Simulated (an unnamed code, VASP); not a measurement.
**One calculation of TlIn, two programs**

INCAR

```
PREC = Accurate
ENCUT = 500
EDIFF = 1E-6
ISMEAR = -1
SIGMA = 0.1
LREAL = False
LASPH = True
NELM = 120
ALGO = Normal
ISIF = 2
LWAVE = False
LCHARG = False
NBANDS = 20
GGA_COMPAT = False
```

Contents of KPOINTS:

```
regular mesh
0
Gamma
  8 8 8
```

The input POSCAR:

```
TlIn
1.0
    0.0000000000      3.2499810000      3.2499810000
    3.2499810000      0.0000000000      3.2499810000
    3.2499810000      3.2499810000      0.0000000000
Tl In
1 1
Direct
    0.2500000000      0.2500000000      0.2500000000
    0.0000000000      0.0000000000      0.0000000000
```

Input for the unnamed code:

```yaml
crystal:
  lattice:
    - [0.0, 3.249981, 3.249981]
    - [3.249981, 0.0, 3.249981]
    - [3.249981, 3.249981, 0.0]
  atoms:
    - { symbol: Tl, position: [0.25, 0.25, 0.25] }
    - { symbol: In, position: [0.0, 0.0, 0.0] }
  symmetry: { tolerance: 0.0003 }
kpoints:
  mp_grid: { grid: [8, 8, 8], shift: [0, 0, 0] }
magnetization:
  spin_polarized: false
scf:
  occupations: { method: fermi_dirac }
hamiltonian:
  pseudopotentials: { kind: paw }
  xc: lda
basis:
  ecutwfc: 420
output:
  forces: true
  stress: true
  eigenvalues: true
  write_density: true
  write_potential: true
  elf: true
  volumetric_format: npy
accuracy: high
```

Alike in both runs: task single point; functional LDA; k mesh 8 × 8 × 8; no spin polarisation.

|  | VASP | unnamed code |
| --- | --- | --- |
| version | VASP 6.6.1 | unnamed code |
| potentials or method | VASP PAW LDA potentials, release 64 (Tl_d, In_d), cutoff 500 eV | PAW plane waves |
| occupations | fermi-dirac, width 0.1 eV | fermi-dirac |
| valence electrons in the cell | 26 | 26 |

|  | VASP | unnamed code | unnamed code less VASP |
| --- | --- | --- | --- |
| gap on the k mesh at the Fermi level (eV) | none | none | - |
| pressure (GPa) | 0.9 | 0.9 | -0.02 |

LDA's correlation is that of Perdew and Zunger in VASP and of Perdew and Wang (1992) in the unnamed code. A gap of «none» marks a metal or a gap that the smearing closes.

Neither program's run includes spin-orbit coupling.

Run times:

|  | unnamed code | VASP |
| --- | --- | --- |
| wall time | 6.3 s | not given |
| run on | 1 thread | 1 core |
| processor | Arm Neoverse V1 | AMD EPYC 7R13 |
| launch command | `dft run input.yaml --threads 1 --pin off --max-ram 2560MiB --backend cpu --events-out ev --progress --plain --runs-dir out` | `mpirun -np 1 vasp_std > vasp.out` |

Each run was timed once on a shared host, so it is rough. A time includes anything else that the run computed. The unnamed code was a development build.
